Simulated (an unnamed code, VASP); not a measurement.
**Two plane-wave programs on SnO**

The input INCAR:

```
ALGO     = Normal         # electronic algorithm
EDIFF    = 1E-8           # SCF threshold, eV
ENCUT    = 1000           # plane-wave cutoff, eV
GGA      = CA             # functional
GGA_COMPAT= F            
ISIF     = 2              # what is computed and relaxed
ISMEAR   = -1             # smearing method
LASPH    = T              # aspherical terms in the spheres
LCHARG   = F              # write CHGCAR
LEFG     = T            
LREAL    = F              # projectors in reciprocal space
LWAVE    = F              # write WAVECAR
NBANDS   = 28             # bands
NELM     = 120            # most SCF steps
PREC     = Accurate       # precision mode
SIGMA    = 0.02           # smearing width, eV
```

KPOINTS

```
k-points
0
Gamma
  6 6 5
```

Contents of POSCAR:

```
SnO
1.0
    3.8020000000      0.0000000000      0.0000000000
    0.0000000000      3.8020000000      0.0000000000
    0.0000000000      0.0000000000      4.9327200000
Sn O
2 2
Direct
    0.0000000000      0.5000000000      0.2385000000
    0.5000000000      0.0000000000      0.7615000000
    0.0000000000      0.0000000000      0.0000000000
    0.5000000000      0.5000000000      0.0000000000
```

Input for the unnamed code:

```yaml
crystal:
  lattice:
    - [3.802, 0.0, 0.0]
    - [0.0, 3.802, 0.0]
    - [0.0, 0.0, 4.93272]
  atoms:
    - { symbol: Sn, position: [0.0, 0.5, 0.2385] }
    - { symbol: Sn, position: [0.5, 0.0, 0.7615] }
    - { symbol: O, position: [0.0, 0.0, 0.0] }
    - { symbol: O, position: [0.5, 0.5, 0.0] }
kpoints:
  mp_grid: { grid: [6, 6, 5] }
scf:
  occupations: { method: fermi_dirac, width: 0.02 }
hamiltonian:
  xc: lda
  pseudopotentials: { kind: paw }
output:
  forces: true
  stress: true
  eigenvalues: true
  efg: { contact_densities: true }
```

Change from the starting cell: zz strain of +2 %, PAW files.

Alike in both runs: task electric field gradients; functional LDA; k mesh 6 × 6 × 5; occupations fermi-dirac, width 0.02 eV; no spin polarisation.

```csv
,VASP,unnamed code
version,VASP 6.6.1,unnamed code
potentials or method,"VASP PAW LDA potentials, release 64 (Sn_d, O_h)","PAW with the unnamed code's default frozen-core files, scalar-relativistic"
plane-wave cutoff (eV),1000,420
valence electrons in the cell,40,40
```

```csv
,VASP,unnamed code,unnamed code less VASP
rms of the force components (eV/Å),0.217,0.256,+0.0389
size of Vzz on the site where it differs most (V/Å²),167.6,173.4,+5.77
```

LDA's correlation is that of Perdew and Zunger in VASP and of Perdew and Wang (1992) in the unnamed code. Atom by atom the forces differ by 0.039 eV/Å (rms over components).

Cost of the runs:

- unnamed code: 3.5 s of wall time on 1 thread of an Arm Neoverse V2, started by `dft run input.yaml --threads 1 --pin off --max-ram 4096MiB --backend cpu --events-out ev --progress --plain --runs-dir out`.

Each run was timed once on a shared host, so it is rough. A run may also have computed things that aren't shown. The unnamed code was a development build.
